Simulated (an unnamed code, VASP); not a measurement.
Two plane-wave programs on ZnO

```
Zn O
1.0
     3.24940    0.00000    0.00000
    -1.62470    2.81406    0.00000
     0.00000    0.00000    5.25584
Zn O
2 2
Direct
  0.33333 0.66667 0.00183
  0.66667 0.33333 0.50183
  0.33333 0.66667 0.38027
  0.66667 0.33333 0.88027
```

Change from the starting cell: z stretched by +1 %, ions relaxed.

Alike in both runs: functional PBE; k mesh 11 × 11 × 6; occupations fermi-dirac, width 0.02 eV; no spin polarisation.

The unnamed code relaxed the structure, and its values are those at the end. VASP's run is a single point on that final structure, the one shown.

|  | VASP | unnamed code |
| --- | --- | --- |
| version | VASP 6.6.1 | unnamed code |
| potentials or method | VASP PAW PBE potentials, release 64 (Zn, O) | plane-wave PAW, scalar-relativistic |
| plane-wave cutoff (eV) | 600 | 420 |
| valence electrons in the cell | 36 | 36 |

|  | VASP | unnamed code | unnamed code less VASP |
| --- | --- | --- | --- |
| gap on the k mesh at the Fermi level (eV) | 0.76 | 0.78 | +0.014 |
| pressure (GPa) | 4.3 | 3.5 | -0.86 |

The functional is the same, so the differences come from potentials, cutoffs and numerics. The unnamed code's warnings: stress scf threshold loose.

Cost of the runs:

|  | unnamed code | VASP |
| --- | --- | --- |
| wall time | 6.2 s | not given |
| run on | 1 thread | 1 core |
| processor | AMD EPYC 9R45 (Zen 5) | AMD EPYC 7R43 (Zen 3) |
| launch command | `dft run input.yaml --threads 1 --pin off --max-ram 3072MiB --backend cpu --events-out ev --progress --plain --runs-dir out` | `mpirun -np 1 vasp_std > vasp.out` |

Each time is that of a single run on a host shared with other jobs, which can slow it. The unnamed code's time covers its whole relaxation, of 3 steps. The unnamed code was a development build. These times show the scale of the cost.
